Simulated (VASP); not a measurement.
# InSe in VASP: single point with PBEsol+D4

Aim: the single point of InSe with PBEsol+D4.

All numbers are computed with VASP 6.6.1; they aren't measurements. Logs are shortened: lines on timing, memory, paths and dates and some standing lists are left out, and cuts for length are marked.

## Step 1: The cell of the first run

The cell holds a sheet with vacuum, 4 atoms: a = 3.966 Å, b = 3.966 Å, c = 34.520 Å, α = 90.00°, β = 90.00°, γ = 120.00°.

## Step 2: Single point, PBEsol+D4

The input, INCAR:

```
  PREC = Accurate
  ENCUT = 400
  EDIFF = 1E-6
  ISMEAR = 0
  SIGMA = 0.03
  LREAL = False
  LASPH = True
  NELM = 120
  ALGO = Normal
  ISIF = 2
  LWAVE = False
  LCHARG = True
  LDIPOL = True
  IDIPOL = 3
  DIPOL = 0.5 0.5 0.280
  GGA = PS
  IVDW = 13
  LELF = True
  LVHAR = True
  LVACPOTAV = True
  NBANDS = 27
  GGA_COMPAT = False
  NELMDL = -8
```

The input, KPOINTS:

```
Automatic mesh
0
Gamma
  12 12 1
```

The input, POSCAR:

```
InSe
1.0
    3.9664111611      0.0000000000      0.0000000000
   -1.9832055805      3.4350128273      0.0000000000
    0.0000000000      0.0000000000     34.5200000026
Se In
2 2
Direct
    0.6666666667      0.3333333333      0.2029569572
    0.6666666667      0.3333333333      0.3578773417
    0.3333333333      0.6666666667      0.2404390498
    0.3333333333      0.6666666667      0.3203952491
```

Potentials or basis: VASP PAW PBE potentials, release 64 (Se, In_d).

Started as:

```console
> cat potpaw_PBE.64/Se/POTCAR potpaw_PBE.64/In_d/POTCAR > POTCAR
> mpirun -np 1 vasp_std > vasp.out
```

OUTCAR:

```text
PREC = Accurate
   ENCUT = 400
   EDIFF = 1E-6
   ISMEAR = 0
   LREAL = False
   LASPH = True
   NELM = 120
   ISIF = 2
   GGA = PS
   IVDW = 13
   NELMDL = -8

 ion  position               nearest neighbor table
   1  0.667  0.333  0.203-   3 2.63   3 2.63   3 2.63
   2  0.667  0.333  0.358-   4 2.63   4 2.63   4 2.63
   3  0.333  0.667  0.240-   1 2.63   1 2.63   1 2.63   4 2.76
   4  0.333  0.667  0.320-   2 2.63   2 2.63   2 2.63   3 2.76

  LATTYP: Found a hexagonal cell.
 ALAT       =     3.9664111611
 C/A-ratio  =     8.7030816021

  Lattice vectors:

 A1 = (   3.9664111611,   0.0000000000,   0.0000000000)
 A2 = (  -1.9832055805,   3.4350128273,   0.0000000000)
 A3 = (   0.0000000000,   0.0000000000,  34.5200000026)

Analysis of symmetry for initial positions (statically):
=====================================================================
 Subroutine PRICEL returns:
 Original cell was already a primitive cell.

 Routine SETGRP: Setting up the symmetry group for a
 hexagonal supercell.

 Subroutine GETGRP returns: Found 12 space group operations
 (whereof  6 operations were pure point group operations)
 out of a pool of 24 trial point group operations.

The static configuration has the point symmetry C_3v.
 The point group associated with its full space group is D_3h.

Analysis of symmetry for dynamics (positions and initial velocities):
=====================================================================
 Subroutine PRICEL returns:
 Original cell was already a primitive cell.

 Routine SETGRP: Setting up the symmetry group for a
 hexagonal supercell.

 Subroutine GETGRP returns: Found 12 space group operations
 (whereof  6 operations were pure point group operations)
 out of a pool of 24 trial point group operations.

The dynamic configuration has the point symmetry C_3v.
 The point group associated with its full space group is D_3h.

 Subroutine INISYM returns: Found 12 space group operations
 (whereof  6 operations are pure point group operations),
 and found     1 'primitive' translations

----------------------------------------------------------------------------------------

                                     Primitive cell

  volume of cell :     470.3237

  direct lattice vectors                    reciprocal lattice vectors
     3.966411161  0.000000000  0.000000000     0.252117080  0.145559864  0.000000000
    -1.983205580  3.435012827  0.000000000     0.000000000  0.291119728  0.000000000
     0.000000000  0.000000000 34.520000003     0.000000000  0.000000000  0.028968714

[... 87 lines left out ...]
   ISIF   =      2    stress and relaxation
   ISYM   =      2    0-nonsym 1-usesym 2-fastsym
   POTIM  = 0.5000    time-step for ionic-motion
   TEBEG  =    0.0;   TEEND  =   0.0 temperature during run
   PSTRESS=    0.0 pullay stress
   NELECT =      38.0000    total number of electrons
   NUPDOWN=      -1.0000    fix difference up-down
   EMIN   =  10.00;   EMAX   =-10.00  energy-range for DOS
   EFERMI =   0.00;   METHOD = LEGACY
   ISMEAR =     0;   SIGMA  =   0.03  broadening in eV -4-tet -1-fermi 0-gaus
   EFERMI_NEDOS =   21; number of points for ismear=-14 and -15
   IALGO  =     38    algorithm
   IMIX   =      4    mixing-type and parameters
     AMIX     =   0.40;   BMIX     =  1.00
     AMIX_MAG =   1.60;   BMIX_MAG =  1.00
  volume/ion in A,a.u.               =     117.58       793.48
  Fermi-wavevector in a.u.,A,eV,Ry     =   0.707735  1.337424  6.814998  0.500888
  Thomas-Fermi vector in A             =   1.793862
   LORBIT       =      0    0 simple, 1 ext, 2 COOP (PROOUT), +10 PAW based schemes
   GGA     = PS    functional components
   LHFCALC =     F    Hartree Fock is set to
   AEXX    =    0.0000 exact exchange contribution
   IVDW    =    13    specifies the selected vdW correction
   LEPSILON=     F    determine dielectric tensor
   LRPA    =     F    only Hartree local field effects (RPA)
 non-spin polarized calculation
 Gauss-broadening in eV      SIGMA  =   0.03
  energy-cutoff  :      400.00
  volume of cell :      470.32
 maximum number of plane-waves:      8657
 NGX is ok and might be reduce to    28

 dipolmoment           0.000000      0.000000     -0.000005 electrons x Angstroem

 number of electron      38.0000006 magnetization

 dipolmoment           0.000000      0.000000      0.000005 electrons x Angstroem

 Free energy of the ion-electron system (eV)
  ---------------------------------------------------
  ext. energy  EPLUGINS =         0.00000000
  ---------------------------------------------------
  free energy    TOTEN  =       -15.55359012 eV

  energy without entropy =      -15.55359012  energy(sigma->0) =      -15.55359012

 E-fermi :  -3.5678     XC(G=0):  -2.5266

 val. band max:       -3.7546946708   @ k =   0.1667   0.0000   0.0000
 cond. band min:      -1.9921253987   @ k =   0.0000   0.0000   0.0000
 fundamental gap:      1.7625692721
 Fermi energy:        -3.5677722425

 k-point     1 :       0.0000    0.0000    0.0000
  band No.  band energies     occupation
      1     -17.7020      2.00000
      2     -17.4969      2.00000
      3     -17.4969      2.00000
      4     -17.4036      2.00000
      5     -17.4036      2.00000
      6     -17.3943      2.00000
[... 559 lines left out ...]
     26       4.0506      0.00000
     27       4.3856      0.00000

------------------------ aborting loop because EDIFF is reached ----------------------------------------

  DFT-D4 for vdW energy calculation

  Edisp (eV):   -0.54367

  FORCE on cell =-STRESS in cart. coord.  units (eV):
  Direction    XX          YY          ZZ          XY          YZ          ZX
  --------------------------------------------------------------------------------------
  -------------------------------------------------------------------------------------
  Total       0.02466     0.02466     0.00876     0.00000    -0.00000    -0.00000
  in kB       0.08400     0.08400     0.02985     0.00000    -0.00000    -0.00000
  external pressure =        0.07 kB  Pullay stress =        0.00 kB

 VOLUME and BASIS-vectors are now :
 -----------------------------------------------------------------------------
  energy-cutoff  :      400.00
  volume of cell :      470.32
      direct lattice vectors                 reciprocal lattice vectors
     3.966411161  0.000000000  0.000000000     0.252117080  0.145559864  0.000000000
    -1.983205580  3.435012827  0.000000000     0.000000000  0.291119728  0.000000000
     0.000000000  0.000000000 34.520000003     0.000000000  0.000000000  0.028968714

 POSITION                                       TOTAL-FORCE (eV/Angst)
 -----------------------------------------------------------------------------------
      1.98321      1.14500      7.00607         0.000000      0.000000     -0.019594
      1.98321      1.14500     12.35393         0.000000      0.000000      0.019594
     -0.00000      2.29001      8.29996        -0.000000     -0.000000      0.019233
     -0.00000      2.29001     11.06004        -0.000000     -0.000000     -0.019233
 -----------------------------------------------------------------------------------
    total drift:                                0.000001     -0.000000     -0.000006

  FREE ENERGIE OF THE ION-ELECTRON SYSTEM (eV)
  ---------------------------------------------------
  free  energy   TOTEN  =       -16.0972604542 eV

  energy  without entropy=      -16.0972604542  energy(sigma->0) =      -16.09726045

 vacuum level on the upper side and lower side of the slab         2.282         2.282
```

Run time: 5.3 min. Hardware: 1 thread of Intel Xeon (Emerald Rapids), shared host; peak memory 0.52 GiB.

What came out:

```
Free energy                : -16.0973 eV
Largest force              : 0.020 eV/Å
Band gap on the k mesh     : 1.76 eV (least direct gap 1.84 eV)
Dispersion energy per atom : -0.136 eV
```

Forces in eV/Å, atoms in the order of the input:
```
Se   0.000  0.000 -0.020
Se   0.000  0.000  0.020
In   0.000  0.000  0.019
In   0.000  0.000 -0.019
```

Levels at points of the mesh, in eV from the valence-band top:
| k point | band 15 | band 16 | band 17 | band 18 | band 19 | band 20 | band 21 | band 22 | band 23 | band 24 |
| --- | --- | --- | --- | --- | --- | --- | --- | --- | --- | --- |
| (0.00, 0.00, 0.00) | -0.37 | -0.37 | -0.29 | -0.29 | -0.08 | 1.76 | 2.93 | 5.21 | 5.21 | 5.69 |
| (0.50, 0.00, 0.00) | -2.57 | -1.57 | -1.49 | -1.30 | -0.96 | 2.32 | 2.43 | 4.19 | 4.55 | 5.39 |

Caveat: the PAW data sets were made with another functional, which shifts forces and pressure a little; spin-orbit coupling is left out, which moves the levels of the heavy elements.
